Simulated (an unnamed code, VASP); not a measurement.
Two plane-wave programs on Co

POSCAR

```
Co
1.0
    2.4271453599      0.0000000000      0.0000000000
   -1.2135726799      2.1019695403      0.0000000000
    0.0000000000      0.0000000000      3.9126468420
Co
2
Direct
    0.3333333333      0.6666666667      0.2500000000
    0.6666666667      0.3333333333      0.7500000000
```

Contents of INCAR.step1:

```
PREC = Accurate
ENCUT = 520
ISMEAR = 0
SIGMA = 0.2
LREAL = False
LASPH = True
NELM = 60
NBANDS = 16
GGA = PE
ALGO = Normal
EDIFF = 1E-4
LWAVE = True
LCHARG = False
```

The input INCAR.step2:

```
PREC = Accurate
ENCUT = 520
EDIFF = 1E-6
ISMEAR = 0
SIGMA = 0.2
LREAL = False
LASPH = True
NELM = 60
ALGO = Normal
ISIF = 2
LWAVE = False
LCHARG = False
METAGGA = R2SCAN
LMIXTAU = True
NBANDS = 16
ISTART = 1
```

Contents of KPOINTS:

```
Automatic mesh
0
Gamma
  15 15 8
```

Input for the unnamed code:

```yaml
crystal:
  lattice:
    - [2.4271453599, 0.0, 0.0]
    - [-1.2135726799, 2.1019695403, 0.0]
    - [0.0, 0.0, 3.912646842]
  atoms:
    - { symbol: Co, position: [0.3333333333, 0.6666666667, 0.25] }
    - { symbol: Co, position: [0.6666666667, 0.3333333333, 0.75] }
hamiltonian:
  xc: r2scan
  pseudopotentials:
    kind: paw
    paw:
      Co: "pseudopotentials/Co.paw"
basis:
  ecutwfc: 500
  fft_grid_basis: typed
kpoints:
  mp_grid: { grid: [15, 15, 8], shift: [0, 0, 0] }
magnetization:
  spin_polarized: false
scf:
  occupations: { method: gaussian, width: 0.2 }
  lower_state_search: "off"
output:
  stress: true
```

Alike in both runs: task single point; functional r2SCAN; k mesh 15 × 15 × 8; occupations gaussian, width 0.2 eV; no spin polarisation.

|  | VASP | unnamed code |
| --- | --- | --- |
| version | VASP 6.6.1 | unnamed code |
| potentials or method | VASP PAW PBE potentials, release 64 (Co) | plane waves (500 eV) with PAW, scalar-relativistic |
| plane-wave cutoff (eV) | 520 | 500 |
| valence electrons in the cell | 18 | 34 |

VASP gave:

* pressure (GPa): -0.2
* traceless stress, the component that is largest in VASP (GPa): 0.02

Task: Which values does the unnamed code return?

Result: Pressure (GPa): -0.4; traceless stress, the component that is largest in VASP (GPa): 0.08.

VASP's potentials were made for PBE, not for r2SCAN. With one functional, cell and mesh, what is left measures potentials, basis and numerics. VASP's potentials hold 18 valence electrons a cell and the unnamed code's 34, so a difference there can come from the potentials and not from the codes.

Time and hardware:

|  | unnamed code | VASP |
| --- | --- | --- |
| wall time | 2.6 s | not given |
| run on | 2 threads | 1 core |
| processor | AMD EPYC 9R14 (Zen 4) | Intel Xeon Platinum 8259CL (Skylake/Cascade Lake) |
| launch command | `dft run input.yaml --threads 2 --pin off --max-ram 5120MiB --backend cpu --events-out ev --progress --plain --runs-dir out` | `mpirun -np 1 vasp_std > vasp.out` |

Each time is that of a single run on a shared host, so it is rough. A time includes anything else that the run computed. The unnamed code was a development build.
